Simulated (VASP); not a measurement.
# MgO (P1) in VASP: notebook, part 2 of 2

VASP 6.6.1. Earlier steps stand in the parts before.

### 4 Single point, PBE

File INCAR:

```
SYSTEM = MgO
  PREC = Accurate
  ENCUT = 520
  EDIFF = 1E-7
  ISMEAR = -1
  SIGMA = 0.05
  LREAL = Auto
  LASPH = .TRUE.
  NELM = 100
  ALGO = Normal
  ISIF = 2
  LWAVE = .FALSE.
  LCHARG = .TRUE.
  GGA = PE
  LELF = .TRUE.
  LVHAR = .TRUE.
  NBANDS = 46
```

File KPOINTS:

```
Automatic mesh
0
G
  2 2 2
  0 0 0
```

File POSCAR:

```
MgO
1.0
    0.0000000000      4.4041000000      4.4041000000
    4.4041000000      0.0000000000      4.4041000000
    4.4041000000      4.4041000000      0.0000000000
Mg O
8 8
Direct
    0.0164619332     -0.0081742013     -0.0096500988
   -0.0091846234     -0.0033037397      0.5062668877
   -0.0062555346      0.4762721101      0.0287572943
   -0.0166322291      0.5263163870      0.4953452465
    0.5308121977     -0.0251243160      0.0035762131
    0.5292341227      0.0277014600      0.4555300742
    0.4918939170      0.5166435821     -0.0044617515
    0.4693353920      0.4705615222      0.5597057288
    0.2443859131      0.2679321541      0.2513793965
    0.2415476488      0.2356440589      0.7516178107
    0.2788424423      0.7512658659      0.2760268840
    0.2372902523      0.7386866783      0.7772870734
    0.7370745442      0.2803410458      0.2078404214
    0.7184214709      0.2324652029      0.7501646193
    0.7685792784      0.7479621262      0.2483594832
    0.7652868918      0.7747326355      0.6839990009
```

Potentials or basis: VASP PAW PBE potentials, release 64 (Mg, O).

Launch:

```bash
> cat potpaw_PBE.64/Mg/POTCAR potpaw_PBE.64/O/POTCAR > POTCAR
> mpirun -np 1 vasp_std > vasp.out
```

OUTCAR:

```text
SYSTEM = MgO
   PREC = Accurate
   ENCUT = 520
   EDIFF = 1E-7
   ISMEAR = -1
   LREAL = Auto
   LASPH = .TRUE.
   NELM = 100
   ISIF = 2
   GGA = PE

 ion  position               nearest neighbor table
   1  0.016  0.992  0.990-  12 2.06  10 2.07  15 2.17  13 2.25  14 2.38  11 2.42   7 2.96   6 2.97
                             4 3.03   5 3.04   3 3.07   2 3.08   2 3.15   3 3.17   5 3.19   4 3.21
   2  0.991  0.997  0.506-  16 1.99  11 2.12  14 2.12  12 2.28   9 2.31  13 2.44   6 2.95   3 2.98
                             5 2.99   4 2.99   1 3.08   8 3.11   8 3.14   1 3.15   4 3.24   3 3.25
   3  0.994  0.476  0.029-  13 2.02   9 2.09  15 2.17  12 2.23  10 2.28  16 2.55   8 2.94   2 2.98
                             5 3.00   4 3.04   1 3.07   7 3.11   7 3.13   1 3.17   4 3.21   5 3.24
   4  0.983  0.526  0.495-  16 1.93  15 2.04   9 2.21  10 2.28  11 2.32  14 2.47   6 2.98   2 2.99
                             1 3.03   3 3.04   8 3.08   7 3.09   7 3.14   8 3.20   3 3.21   1 3.21
   5  0.531  0.975  0.004-  14 1.98  11 2.11  15 2.13  16 2.32  10 2.39   9 2.39   8 2.94   2 2.99
                             6 2.99   3 3.00   7 3.01   1 3.04   1 3.19   7 3.24   3 3.24   2 3.25
   6  0.529  0.028  0.456-  13 2.04  16 2.05  15 2.16   9 2.17  10 2.25  12 2.57   8 2.95   2 2.95
                             7 2.96   1 2.97   4 2.98   5 2.99   4 3.26   5 3.27   1 3.27   7 3.28
   7  0.492  0.517  0.996-  13 2.02  12 2.09   9 2.19  11 2.29  14 2.35  16 2.36   8 2.94   1 2.96
                             6 2.96   5 3.01   4 3.09   3 3.11   3 3.13   4 3.14   5 3.24   1 3.27
   8  0.469  0.471  0.560-  14 1.95  10 2.05  11 2.13  12 2.15  13 2.44  15 2.54   3 2.94   5 2.94
                             7 2.94   6 2.95   4 3.08   2 3.11   2 3.14   4 3.20   3 3.29   7 3.31
   9  0.244  0.268  0.251-   3 2.09   6 2.17   7 2.19   4 2.21   2 2.31   5 2.39
  10  0.242  0.236  0.752-   8 2.05   1 2.07   6 2.25   4 2.28   3 2.28   5 2.39
  11  0.279  0.751  0.276-   5 2.11   2 2.12   8 2.13   7 2.29   4 2.32   1 2.42
  12  0.237  0.739  0.777-   1 2.06   7 2.09   8 2.15   3 2.23   2 2.28   6 2.57
  13  0.737  0.280  0.208-   7 2.02   3 2.02   6 2.04   1 2.25   2 2.44   8 2.44
  14  0.718  0.232  0.750-   8 1.95   5 1.98   2 2.12   7 2.35   1 2.38   4 2.47
  15  0.769  0.748  0.248-   4 2.04   5 2.13   6 2.16   1 2.17   3 2.17   8 2.54
  16  0.765  0.775  0.684-   4 1.93   2 1.99   6 2.05   5 2.32   7 2.36   3 2.55

  LATTYP: Found a face centered cubic cell.
 ALAT       =     8.8082000000

  Lattice vectors:

 A1 = (   0.0000000000,   4.4041000000,   4.4041000000)
[... 175 lines left out ...]
 NGX is ok and might be reduce to    48

 number of electron      64.0000002 magnetization

 Free energy of the ion-electron system (eV)
  ---------------------------------------------------
  ext. energy  EPLUGINS =         0.00000000
  ---------------------------------------------------
  free energy    TOTEN  =       -92.87078192 eV

  energy without entropy =      -92.87078192  energy(sigma->0) =      -92.87078192

 E-fermi :   3.5615     XC(G=0): -10.4313

 val. band max:        2.3919318942   @ k =   0.0000   0.0000   0.0000
 cond. band min:       5.6567740369   @ k =   0.0000   0.0000   0.0000
 fundamental gap:      3.2648421427
 Fermi energy:         3.5614717363

 k-point     1 :       0.0000    0.0000    0.0000
  band No.  band energies     occupation
      1     -14.4746      2.00000
      2     -13.6504      2.00000
      3     -13.5822      2.00000
      4     -13.4675      2.00000
      5     -13.3804      2.00000
      6     -13.1381      2.00000
[... 365 lines left out ...]
     43      12.5418      0.00000
     44      12.7843      0.00000
 [bands above 44 left out]

------------------------ aborting loop because EDIFF is reached ----------------------------------------

  FORCE on cell =-STRESS in cart. coord.  units (eV):
  Direction    XX          YY          ZZ          XY          YZ          ZX
  --------------------------------------------------------------------------------------
  -------------------------------------------------------------------------------------
  Total       -9.2238655     -8.1096715     -7.8531925      0.0662884      0.2107759     -0.0010557
  in kB      -86.5011802    -76.0522968    -73.6470436      0.6216514      1.9766511     -0.0099003
  external PRESSURE =     -78.7335069 kB  Pullay stress =       0.0000000 kB

 VOLUME and BASIS-vectors are now :
 -----------------------------------------------------------------------------
  energy-cutoff  :      520.00
  volume of cell :      170.84
      direct lattice vectors                 reciprocal lattice vectors
     0.000000000  4.404100000  4.404100000    -0.113530574  0.113530574  0.113530574
     4.404100000  0.000000000  4.404100000     0.113530574 -0.113530574  0.113530574
     4.404100000  4.404100000  0.000000000     0.113530574  0.113530574 -0.113530574

 POSITION                                       TOTAL-FORCE (eV/Angst)
 -----------------------------------------------------------------------------------
      8.72970      4.43410      4.44060         0.038082     -0.312863      0.156309
      6.61920      6.59330      8.75320        -0.171979      0.806726      1.044186
      2.22420      4.50320      6.47410        -0.023221      0.180724      0.813519
      4.49950      6.51240      6.64880        -1.466183      0.708540     -0.035214
      4.30920      2.35350      6.63120         0.583618     -0.346553     -0.822953
      2.12820      4.33700      2.45280         0.357528     -0.481572     -1.262786
[... 8 lines left out ...]
      4.38790      4.47870      6.67900        -0.073525     -0.706606      0.237239
      6.42440      6.38280      6.78240         1.585450      0.856172     -1.225521
 -----------------------------------------------------------------------------------
    total drift:                               -0.004288     -0.001702     -0.004655

  FREE ENERGIE OF THE ION-ELECTRON SYSTEM (eV)
  ---------------------------------------------------
  free  energy   TOTEN  =       -92.8707819164 eV

  energy  without entropy=      -92.8707819164  energy(sigma->0) =      -92.87078192
```

OSZICAR:

```text
N       E                     dE             d eps       ncg     rms          rms(c)
DAV:   1     0.333988421749E+03    0.33399E+03   -0.30889E+04   752   0.125E+03
DAV:   2    -0.798890290981E+02   -0.41388E+03   -0.39936E+03   952   0.269E+02
DAV:   3    -0.106309435189E+03   -0.26420E+02   -0.26279E+02   904   0.712E+01
DAV:   4    -0.106524329748E+03   -0.21489E+00   -0.21458E+00   904   0.723E+00
DAV:   5    -0.106526138511E+03   -0.18088E-02   -0.18083E-02   852   0.643E-01    0.210E+01
DAV:   6    -0.931064665140E+02    0.13420E+02   -0.55352E+01   886   0.326E+01    0.710E+00
DAV:   7    -0.929549259215E+02    0.15154E+00   -0.11630E+00   842   0.526E+00    0.410E+00
DAV:   8    -0.928823174522E+02    0.72608E-01   -0.41544E-01   864   0.442E+00    0.924E-01
DAV:   9    -0.928695220217E+02    0.12795E-01   -0.49874E-02   904   0.110E+00    0.238E-01
DAV:  10    -0.928704838064E+02   -0.96178E-03   -0.38551E-03   888   0.291E-01    0.988E-02
DAV:  11    -0.928707765986E+02   -0.29279E-03   -0.33174E-04   880   0.115E-01    0.384E-02
DAV:  12    -0.928707779462E+02   -0.13476E-05   -0.13664E-04   888   0.584E-02    0.131E-02
DAV:  13    -0.928707810422E+02   -0.30960E-05   -0.95531E-06   888   0.214E-02    0.567E-03
DAV:  14    -0.928707819615E+02   -0.91934E-06   -0.29545E-06   904   0.105E-02    0.251E-03
DAV:  15    -0.928707819164E+02    0.45146E-07   -0.71423E-07   864   0.453E-03
   1 F= -.92870782E+02 E0= -.92870782E+02  d E =-.349357E-10
```

It took 78 s on 1 thread of AMD EPYC 9R45 (Zen 5), shared host; peak memory 0.29 GiB.

Results:

```
Free energy            : -92.8708 eV
Pressure               : -7.9 GPa
Largest force          : 2.179 eV/Å
Band gap on the k mesh : 3.26 eV
```

Forces in eV/Å, atoms in the order of the input:
```
Mg   0.038 -0.313  0.156
Mg  -0.172  0.807  1.044
Mg  -0.023  0.181  0.814
Mg  -1.466  0.709 -0.035
Mg   0.584 -0.347 -0.823
Mg   0.358 -0.482 -1.263
Mg  -0.016 -0.178 -0.421
Mg   0.110 -1.438  0.888
O   -0.145  0.187 -0.461
O    0.362 -0.028  0.214
O   -0.666 -1.216 -0.297
O   -0.333 -0.106 -0.003
O   -0.207  1.152 -0.044
O    0.066  0.922  1.220
O   -0.074 -0.707  0.237
O    1.585  0.856 -1.226
```

Stress tensor (GPa, compression positive):
```
-8.65  0.06  0.00
 0.06 -7.61  0.20
 0.00  0.20 -7.36
```

Caveat: the k points lie up to 0.62 Å⁻¹ apart; forces of over 1 eV/Å act on the atoms, so gaps and moduli don't describe the material at rest.

### 5 Single point, PBE

File INCAR:

```
SYSTEM = MgO
PREC = Accurate
ENCUT = 520
EDIFF = 1E-7
ISMEAR = -1
SIGMA = 0.05
LREAL = Auto
LASPH = .True.
NELM = 100
ALGO = Normal
ISIF = 2
LWAVE = .False.
LCHARG = .False.
GGA = PE
NBANDS = 46
```

File KPOINTS:

```
Automatic mesh
0
Gamma
  2 2 2
  0 0 0
```

File POSCAR:

```
MgO
1.0
    0.0000000000      4.4041000000      4.4041000000
    4.4041000000      0.0000000000      4.4041000000
    4.4041000000      4.4041000000      0.0000000000
Mg O
8 8
Direct
    0.0295293022     -0.0392929316     -0.0138166708
   -0.0153833927     -0.0157466906      0.5133966077
    0.0137939647      0.5076519607     -0.0099566313
   -0.0420744306      0.5774619105      0.4623646148
    0.4838559524      0.0410867147     -0.0244204264
    0.5120683000     -0.0074248995      0.4906337277
    0.5051997003      0.4938693490      0.0079130810
    0.4960264299      0.4964351400      0.4738652619
    0.2716559569      0.2558525011      0.2105310960
    0.2313526033      0.2713834836      0.7857678073
    0.2467927613      0.7021184805      0.2773097795
    0.2754592312      0.7160486819      0.7614836175
    0.7260393724      0.2482345996      0.2563406825
    0.8076565019      0.1915033719      0.7322040826
    0.7493017870      0.7565450376      0.2388456211
    0.7794214482      0.7193864808      0.7826684226
```

Launch:

```bash
> cat potpaw_PBE.64/Mg/POTCAR potpaw_PBE.64/O/POTCAR > POTCAR
> mpirun -np 1 vasp_std > vasp.out
```

Run time: 80 s. Hardware: 1 thread of AMD EPYC 9R45 (Zen 5), shared host; peak memory 0.3 GiB.

Results (log left out):

```
Free energy            : -91.4398 eV
Pressure               : -4.7 GPa
Largest force          : 4.169 eV/Å
Band gap on the k mesh : 2.87 eV
```

Forces in eV/Å, atoms in the order of the input:
```
Mg   1.026 -1.297  1.122
Mg  -0.585  0.037  1.208
Mg  -0.110  0.788 -0.775
Mg  -1.281  3.073 -2.509
Mg  -0.373  1.326  0.329
Mg   0.630 -1.629 -0.309
Mg  -0.636  0.327 -0.240
Mg   0.597  0.956 -0.308
O    0.791  0.871 -0.844
O   -2.881 -0.082 -0.439
O    0.718 -1.481  1.818
O    0.168 -0.276  1.510
O   -0.249  1.161 -0.203
O    2.051 -0.813  0.251
O    0.322  0.064 -0.308
O   -0.187 -3.024 -0.302
```

Stress tensor (GPa, compression positive):
```
-3.46  0.78  0.74
 0.78 -3.63  0.26
 0.74  0.26 -7.08
```

Levels at points of the mesh, in eV from the valence-band top:
```
           k point  band 29  band 30  band 31  band 32  band 33  band 34  band 35  band 36
(0.00, 0.00, 0.00)    -0.62    -0.32    -0.21     0.00     2.87     6.17     6.23     6.31
(0.50, 0.00, 0.00)    -0.60    -0.58    -0.44    -0.11     4.94     5.25     7.06     7.47
(0.00, 0.50, 0.00)    -0.81    -0.71    -0.21    -0.03     4.92     5.56     7.15     7.28
(0.00, 0.00, 0.50)    -0.63    -0.51    -0.44    -0.20     4.99     5.24     7.07     7.29
(0.50, 0.50, 0.50)    -0.59    -0.50    -0.45    -0.18     4.94     5.29     6.99     7.33
(0.50, 0.50, 0.00)    -0.81    -0.65    -0.61    -0.17     5.55     5.96     6.76     7.28
(0.00, 0.50, 0.50)    -0.75    -0.60    -0.53    -0.21     5.58     5.95     6.82     7.28
(0.50, 0.00, 0.50)    -0.78    -0.62    -0.46    -0.28     5.48     6.25     6.92     7.18
```

Caveat: the k points lie up to 0.62 Å⁻¹ apart; the atoms stand as in a frame of molecular dynamics; forces of over 1 eV/Å act on the atoms, so gaps and moduli don't describe the material at rest.

### 6 The runs side by side

```tsv
cell	gap on the mesh (eV)	pressure (GPa)	largest force (eV/Å)
as given, atomic positions A	2.93	-9.1	2.21
as given, atomic positions B	3.25	-9.4	1.60
as given, atomic positions C	3.26	-7.9	2.18
as given, atomic positions D	2.87	-4.7	4.17
```

Alike in all rows: task single point; level PBE; potentials or basis VASP PAW PBE potentials, release 64 (Mg, O); no spin polarisation; k mesh 2 × 2 × 2; cutoff (eV) 520; smearing fermi-dirac 0.05 eV.

Caveats: all runs use coarse meshes; forces of over 1 eV/Å act on the atoms, so gaps and moduli don't describe the material at rest; the atoms stand as in a frame of molecular dynamics (at least some runs).

Total energies depend on the potentials used, so only differences within one code and one set of settings carry meaning.
